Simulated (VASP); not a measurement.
# B2Se (Fd-3m) in VASP: notebook, part 2 of 2

VASP 6.6.1.

**3. Single point, PBE**

This run uses another cell than the first one, of 10.71 Å³/atom.

INCAR

```
PREC = Accurate
ENCUT = 500
EDIFF = 1E-6
ISMEAR = 0
SIGMA = 0.1
LREAL = False
LASPH = True
NELM = 120
ALGO = Normal
ISIF = 2
LWAVE = False
LCHARG = False
GGA = PE
NBANDS = 21
GGA_COMPAT = False
```

KPOINTS

```
Automatic mesh
0
Gamma
  10 10 10
```

POSCAR

```
B2Se
1.0
    0.0000000000      3.1793438228      3.1793438228
    3.1793438228      0.0000000000      3.1793438228
    3.1793438228      3.1793438228      0.0000000000
B Se
4 2
Direct
    0.1250000000      0.1250000000      0.1250000000
    0.6250000000      0.1250000000      0.1250000000
    0.1250000000      0.1250000000      0.6250000000
    0.1250000000      0.6250000000      0.1250000000
    0.5000000000      0.5000000000      0.5000000000
    0.7500000000      0.7500000000      0.7500000000
```

Potentials or basis: VASP PAW PBE potentials, release 64 (B, Se).

Run with:

```sh
$ cat potpaw_PBE.64/B/POTCAR potpaw_PBE.64/Se/POTCAR > POTCAR
$ mpirun -np 1 vasp_std > vasp.out
```

OUTCAR:

```text
PREC = Accurate
   ENCUT = 500
   EDIFF = 1E-6
   ISMEAR = 0
   LREAL = False
   LASPH = True
   NELM = 120
   ISIF = 2
   GGA = PE

 ion  position               nearest neighbor table
   1  0.125  0.125  0.125-
   2  0.625  0.125  0.125-
   3  0.125  0.125  0.625-
   4  0.125  0.625  0.125-
   5  0.500  0.500  0.500-   6 2.75   6 2.75   6 2.75   6 2.75
   6  0.750  0.750  0.750-   5 2.75   5 2.75   5 2.75   5 2.75

  LATTYP: Found a face centered cubic cell.
 ALAT       =     6.3586876456

  Lattice vectors:

 A1 = (   0.0000000000,   3.1793438228,   3.1793438228)
 A2 = (   3.1793438228,   0.0000000000,   3.1793438228)
 A3 = (   3.1793438228,   3.1793438228,   0.0000000000)

Analysis of symmetry for initial positions (statically):
=====================================================================
 Subroutine PRICEL returns:
 Original cell was already a primitive cell.

 Routine SETGRP: Setting up the symmetry group for a
 face centered cubic supercell.

 Subroutine GETGRP returns: Found 48 space group operations
 (whereof 24 operations were pure point group operations)
 out of a pool of 48 trial point group operations.

The static configuration has the point symmetry T_d .
 The point group associated with its full space group is O_h .

Analysis of symmetry for dynamics (positions and initial velocities):
=====================================================================
 Subroutine PRICEL returns:
 Original cell was already a primitive cell.

 Routine SETGRP: Setting up the symmetry group for a
 face centered cubic supercell.

 Subroutine GETGRP returns: Found 48 space group operations
 (whereof 24 operations were pure point group operations)
 out of a pool of 48 trial point group operations.

The dynamic configuration has the point symmetry T_d .
 The point group associated with its full space group is O_h .

 Subroutine INISYM returns: Found 48 space group operations
 (whereof 24 operations are pure point group operations),
 and found     1 'primitive' translations

----------------------------------------------------------------------------------------

                                     Primitive cell

  volume of cell :      64.2751

  direct lattice vectors                    reciprocal lattice vectors
     0.000000000  3.179343823  3.179343823    -0.157265155  0.157265155  0.157265155
     3.179343823  0.000000000  3.179343823     0.157265155 -0.157265155  0.157265155
     3.179343823  3.179343823  0.000000000     0.157265155  0.157265155 -0.157265155

  length of vectors
     4.496271154  4.496271154  4.496271154     0.272391239  0.272391239  0.272391239

  position of ions in fractional coordinates (direct lattice)
     0.125000000  0.125000000  0.125000000
     0.625000000  0.125000000  0.125000000
     0.125000000  0.125000000  0.625000000
     0.125000000  0.625000000  0.125000000
     0.500000000  0.500000000  0.500000000
     0.750000000  0.750000000  0.750000000

  ion indices of the primitive-cell ions
   primitive index   ion index
                 1           1
                 2           2
                 3           3
                 4           4
                 5           5
                 6           6

[... 28 lines left out ...]
  0.000000  0.000000  0.000000      1.000000
  0.100000  0.000000  0.000000      8.000000
  0.200000  0.000000  0.000000      8.000000
  0.300000  0.000000  0.000000      8.000000
  0.400000  0.000000  0.000000      8.000000
  0.500000  0.000000  0.000000      4.000000
[... 16 lines left out ...]
  0.300000  0.300000  0.000000      6.000000
  0.400000  0.300000  0.000000     24.000000
 [... further k-points ...]
   k-points           NKPTS =     47   k-points in BZ     NKDIM =     47   number of bands    NBANDS=     21
   number of dos      NEDOS =    301   number of ions     NIONS =      6
   total plane-waves  NPLWV =  46656
   dimension x,y,z NGX =    36 NGY =   36 NGZ =   36
   dimension x,y,z NGXF=    72 NGYF=   72 NGZF=   72
   ions per type =               4   2
   NGX,Y,Z   is equivalent  to a cutoff of  13.31, 13.31, 13.31 a.u.
   NGXF,Y,Z  is equivalent  to a cutoff of  26.62, 26.62, 26.62 a.u.
 SYSTEM =  unknown system
   PREC   = accura    normal or accurate (medium, high low for compatibility)
   ISTART =      0    job   : 0-new  1-cont  2-samecut
   ICHARG =      2    charge: 1-file 2-atom 10-const
   ISPIN  =      1    spin polarized calculation?
   LNONCOLLINEAR =      F non collinear calculations
   LSORBIT =      F    spin-orbit coupling
   LASPH  =      T    aspherical Exc in radial PAW
   ENCUT  =  500.0 eV  36.75 Ry    6.06 a.u.   8.20  8.20  8.20*2*pi/ulx,y,z
   NELM   =    120;   NELMIN=  2; NELMDL= -5     # of ELM steps
   EDIFF  = 0.1E-05   stopping-criterion for ELM
   LREAL  =      F    real-space projection
   EDIFFG = 0.1E-04   stopping-criterion for IOM
   NSW    =      0    number of steps for IOM
   IBRION =     -1    ionic relax: 0-MD 1-quasi-New 2-CG
   NFREE  =      0    steps in history (QN), initial steepest desc. (CG)
   ISIF   =      2    stress and relaxation
   ISYM   =      2    0-nonsym 1-usesym 2-fastsym
   POTIM  = 0.5000    time-step for ionic-motion
   TEBEG  =    0.0;   TEEND  =   0.0 temperature during run
   PSTRESS=    0.0 pullay stress
   NELECT =      24.0000    total number of electrons
   NUPDOWN=      -1.0000    fix difference up-down
   EMIN   =  10.00;   EMAX   =-10.00  energy-range for DOS
   EFERMI =   0.00;   METHOD = LEGACY
   ISMEAR =     0;   SIGMA  =   0.10  broadening in eV -4-tet -1-fermi 0-gaus
   EFERMI_NEDOS =   21; number of points for ismear=-14 and -15
   IALGO  =     38    algorithm
   IMIX   =      4    mixing-type and parameters
     AMIX     =   0.40;   BMIX     =  1.00
     AMIX_MAG =   1.60;   BMIX_MAG =  1.00
  volume/ion in A,a.u.               =      10.71        72.29
  Fermi-wavevector in a.u.,A,eV,Ry     =   1.178866  2.227734 18.908355  1.389725
  Thomas-Fermi vector in A             =   2.315187
   LORBIT       =      0    0 simple, 1 ext, 2 COOP (PROOUT), +10 PAW based schemes
   GGA     = PE    functional components
   LHFCALC =     F    Hartree Fock is set to
   AEXX    =    0.0000 exact exchange contribution
   IVDW    =     0    specifies the selected vdW correction
   LEPSILON=     F    determine dielectric tensor
   LRPA    =     F    only Hartree local field effects (RPA)
 non-spin polarized calculation
 Gauss-broadening in eV      SIGMA  =   0.10
  energy-cutoff  :      500.00
  volume of cell :       64.28
 maximum number of plane-waves:      1660
 NGX is ok and might be reduce to    36
   NGX = 17   NGY = 17   NGZ = 17

 number of electron      23.9999998 magnetization

 Free energy of the ion-electron system (eV)
  ---------------------------------------------------
  ext. energy  EPLUGINS =         0.00000000
  ---------------------------------------------------
  free energy    TOTEN  =       -21.74215924 eV

  energy without entropy =      -21.73127555  energy(sigma->0) =      -21.73671740

 E-fermi :   7.8773     XC(G=0): -11.7954

 val. band max:        7.8759937186   @ k =  -0.3000   0.4000   0.2000
 cond. band min:       7.8901615981   @ k =   0.5000   0.4000   0.0000
 fundamental gap:      0.0141678795
 Fermi energy:         7.8772683439

 k-point     1 :       0.0000    0.0000    0.0000
  band No.  band energies     occupation
      1     -10.0027      2.00000
      2      -3.8080      2.00000
      3      -0.3956      2.00000
      4       1.6028      2.00000
      5       1.6028      2.00000
      6       1.6028      2.00000
[... 565 lines left out ...]
     20      13.5955      0.00000
     21      14.1686      0.00000

 [... further k-points ...]

------------------------ aborting loop because EDIFF is reached ----------------------------------------

  FORCE on cell =-STRESS in cart. coord.  units (eV):
  Direction    XX          YY          ZZ          XY          YZ          ZX
  --------------------------------------------------------------------------------------
  -------------------------------------------------------------------------------------
  Total       -0.0003894     -0.0003894     -0.0003894      0.0000000      0.0000000     -0.0000000
  in kB       -0.0097066     -0.0097066     -0.0097066      0.0000000      0.0000000     -0.0000000
  external PRESSURE =      -0.0097066 kB  Pullay stress =       0.0000000 kB

 VOLUME and BASIS-vectors are now :
 -----------------------------------------------------------------------------
  energy-cutoff  :      500.00
  volume of cell :       64.28
      direct lattice vectors                 reciprocal lattice vectors
     0.000000000  3.179343823  3.179343823    -0.157265155  0.157265155  0.157265155
     3.179343823  0.000000000  3.179343823     0.157265155 -0.157265155  0.157265155
     3.179343823  3.179343823  0.000000000     0.157265155  0.157265155 -0.157265155

 POSITION                                       TOTAL-FORCE (eV/Angst)
 -----------------------------------------------------------------------------------
      0.79484      0.79484      0.79484        -0.000000     -0.000000      0.000000
      0.79484      2.38451      2.38451        -0.000000     -0.000000      0.000000
      2.38451      2.38451      0.79484        -0.000000     -0.000000      0.000000
      2.38451      0.79484      2.38451        -0.000000     -0.000000      0.000000
      3.17934      3.17934      3.17934        -0.000000     -0.000000     -0.000000
      4.76902      4.76902      4.76902         0.000000      0.000000      0.000000
 -----------------------------------------------------------------------------------
    total drift:                                0.000000      0.000000      0.000000

  FREE ENERGIE OF THE ION-ELECTRON SYSTEM (eV)
  ---------------------------------------------------
  free  energy   TOTEN  =       -21.7421592421 eV

  energy  without entropy=      -21.7312755511  energy(sigma->0) =      -21.73671740
```

OSZICAR:

```text
N       E                     dE             d eps       ncg     rms          rms(c)
DAV:   1     0.658852898117E+02    0.65885E+02   -0.10487E+04  1974   0.991E+02
DAV:   2    -0.178073701236E+02   -0.83693E+02   -0.79589E+02  2539   0.169E+02
DAV:   3    -0.225823907984E+02   -0.47750E+01   -0.46470E+01  2629   0.357E+01
DAV:   4    -0.226371246652E+02   -0.54734E-01   -0.54518E-01  2333   0.372E+00
DAV:   5    -0.226376760920E+02   -0.55143E-03   -0.55115E-03  2500   0.308E-01    0.990E+00
DAV:   6    -0.217363045092E+02    0.90137E+00   -0.36648E+00  2457   0.804E+00    0.555E+00
DAV:   7    -0.217475642271E+02   -0.11260E-01   -0.34764E-01  2244   0.324E+00    0.404E+00
DAV:   8    -0.217470309156E+02    0.53331E-03   -0.51295E-02  2424   0.114E+00    0.668E-01
DAV:   9    -0.217420531332E+02    0.49778E-02   -0.17158E-02  2341   0.598E-01    0.610E-02
DAV:  10    -0.217421705825E+02   -0.11745E-03   -0.16156E-03  2371   0.209E-01    0.375E-02
DAV:  11    -0.217421623079E+02    0.82746E-05   -0.14706E-05  2434   0.193E-02    0.243E-02
DAV:  12    -0.217421592811E+02    0.30267E-05   -0.96573E-06  2297   0.138E-02    0.412E-03
DAV:  13    -0.217421592421E+02    0.39079E-07   -0.31627E-07  1297   0.349E-03
   1 F= -.21742159E+02 E0= -.21736717E+02  d E =-.108837E-01
```

stdout:

```text
POSCAR found type information on POSCAR B Se
 POSCAR found :  2 types and       6 ions
 scaLAPACK will be used
 LDA part: xc-table for (Slater+PW92), standard interpolation
 POSCAR, INCAR and KPOINTS ok, starting setup
 FFT: planning ... GRIDC
 FFT: planning ... GRID_SOFT
 FFT: planning ... GRID
 WAVECAR not read
 entering main loop
```

It took 77 s on 1 thread of Intel Xeon (Emerald Rapids), shared host; peak memory 0.22 GiB.

Results:

* Free energy: -21.7422 eV
* Pressure: 0.0 GPa
* Band gap on the k mesh: zero (bands 12 and 13 overlap by 3.06 eV)

Levels at points of the mesh, in eV from the Fermi level:
| k point | band 8 | band 9 | band 10 | band 11 | band 12 | band 13 | band 14 | band 15 | band 16 | band 17 |
| --- | --- | --- | --- | --- | --- | --- | --- | --- | --- | --- |
| (0.00, 0.00, 0.00) | -5.75 | -5.75 | -5.75 | -2.20 | -2.20 | -2.16 | -2.16 | -2.16 | 4.44 | 4.44 |
| (0.50, 0.00, 0.00) | -5.81 | -2.97 | -2.04 | -0.21 | -0.21 | -0.17 | -0.17 | 1.84 | 3.68 | 3.68 |
| (0.50, 0.50, 0.00) | -2.33 | -0.31 | -0.31 | 0.37 | 0.37 | 1.02 | 1.02 | 1.38 | 1.38 | 2.26 |

**4. Relaxation of cell and atoms, PBE**

This run uses another cell than the first one, of 10.81 Å³/atom.

INCAR

```
  PREC = Accurate
  ENCUT = 500
  EDIFF = 1E-7
  ISMEAR = 0
  SIGMA = 0.1
  LREAL = False
  LASPH = True
  NELM = 120
  ALGO = Normal
  ISIF = 3
  LWAVE = False
  LCHARG = False
  GGA = PE
  IBRION = 2
  NSW = 90
  EDIFFG = -0.04
  GGA_COMPAT = False
  NELMIN = 4
```

KPOINTS

```
regular mesh
0
Gamma
  6 6 6
```

POSCAR

```
B2Se
1.0
    0.0000000000      3.1886721081      3.1886721081
    3.1886721081      0.0000000000      3.1886721081
    3.1886721081      3.1886721081      0.0000000000
B Se
4 2
Direct
    0.6250000000      0.6250000000      0.6250000000
    0.1250000000      0.6250000000      0.6250000000
    0.6250000000      0.6250000000      0.1250000000
    0.6250000000      0.1250000000      0.6250000000
    0.0000000000      0.0000000000      0.0000000000
    0.2500000000      0.2500000000      0.2500000000
```

Run with:

```sh
$ cat potpaw_PBE.64/B/POTCAR potpaw_PBE.64/Se/POTCAR > POTCAR
$ mpirun -np 1 vasp_std > vasp.out
```

Run time: 40 s. Hardware: 1 thread of Intel Xeon 8481C, shared host; peak memory 0.21 GiB.

It converged, with:

```yaml
Free_energy: -21.6545 eV
Relaxed_volume: 10.70 Å³/atom
Relaxed_cell: a = 4.495 Å, b = 4.495 Å, c = 4.495 Å, α = 60.00°, β = 60.00°, γ = 60.00°
Space_group_after_relaxing_to_0.1_Å: Fd-3m (No. 227)
Energy_gained_by_relaxing: 0.3 meV/atom
Ionic_steps: 2
Pressure_after_relaxing: 0.0 GPa
Band_gap_on_the_k_mesh: zero (bands 12 and 13 overlap by 2.54 eV)
```

The path:
| step | energy change (eV) | largest force (eV/Å) | pressure (GPa) | volume (Å³) |
| --- | --- | --- | --- | --- |
| 1 | 0.0000 | 0.0000 | -0.99 | 64.84 |
| 2 | -0.0018 | 0.0000 | 0.05 | 64.22 |

Final structure:
```
B Se
1.0
     0.00000    3.17845    3.17845
     3.17845    0.00000    3.17845
     3.17845    3.17845    0.00000
B Se
4 2
Direct
  0.62500 0.62500 0.62500
  0.12500 0.62500 0.62500
  0.62500 0.62500 0.12500
  0.62500 0.12500 0.62500
  0.00000 0.00000 0.00000
  0.25000 0.25000 0.25000
```

Levels at points of the mesh, in eV from the Fermi level:
```
           k point  band 10  band 11  band 12  band 13  band 14  band 15
(0.00, 0.00, 0.00)    -5.88    -2.32    -2.32    -2.29    -2.29    -2.29
(0.50, 0.00, 0.00)    -2.18    -0.33    -0.33    -0.29    -0.29     1.71
(0.50, 0.50, 0.00)    -0.44     0.25     0.25     0.90     0.90     1.25
```

**5. The runs side by side**

```csv
task,cell,k mesh,gap on the mesh (eV),pressure (GPa),relaxed volume (Å³/atom)
relaxation of cell and atoms,"relaxed from a = 5.064 Å, angles 60.0°, 6 atoms",4 × 4 × 4,none,0.1,10.81
single point,"a = 4.496 Å, angles 60.0°, 6 atoms",10 × 10 × 10,none,0.0,-
relaxation of cell and atoms,"relaxed from a = 4.509 Å, angles 60.0°, 6 atoms",6 × 6 × 6,none,0.0,10.70
```

Alike in all rows: level PBE; potentials or basis VASP PAW PBE potentials, release 64 (B, Se); no spin polarisation; cutoff (eV) 500; smearing gaussian 0.1 eV.

Caveats: some runs use coarse meshes; the volume moved by over 15 % at a fixed basis, so the end points are rough (at least some runs).

Absolute energies hang on the potentials; compare differences alone.

The gap in the log of VASP goes by the Fermi energy; the results here count the filled bands.